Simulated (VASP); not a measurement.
Input of a VASP 6.6.1 run:

INCAR

```
PREC = Accurate
ENCUT = 520
EDIFF = 1E-8
ISMEAR = -1
SIGMA = 0.08
LREAL = False
LASPH = True
NELM = 80
ALGO = Normal
ISIF = 2
LWAVE = False
LCHARG = False
GGA = PE
LEFG = True
NBANDS = 15
```

File KPOINTS:

```
regular mesh
0
Gamma
  17 17 10
```

POSCAR

```
Fe
1.0
    2.4661896480      0.0000000000      0.0000000000
   -1.2330948240      2.1357828857      0.0000000000
    0.0000000000      0.0000000000      3.8924920371
Fe
2
Direct
    0.3333333333      0.6666666667      0.2500000000
    0.6666666667      0.3333333333      0.7500000000
```

Potentials or basis: VASP PAW PBE potentials, release 64 (Fe).

The run is started by

```sh
$ cat potpaw_PBE.64/Fe/POTCAR > POTCAR
$ mpirun -np 1 vasp_std > vasp.out
```

Task: Estimate the band gap on the k mesh.

Result: Zero (band 8 reaches 7.66 eV, above the bottom of band 9 at 5.86 eV).

Task: Estimate the pressure.

Result: -1.9 GPa.

Stress tensor (GPa, compression positive):
```
-2.07  0.00  0.00
 0.00 -2.07  0.00
 0.00  0.00 -1.47
```

Caveat: without QUAD_EFG the Cq values of the log hold for a quadrupole moment of 1 mb, not for the nuclei; the run has no spin polarisation. Spin polarisation is off, so any magnetic state and its effect on volume and gap are missing.

Timing: the VASP run behind this (2 atoms in its input) took 53 s of wall time on one MPI rank of AMD EPYC 7R13 (Zen 3). The host was shared, so the time is rough.
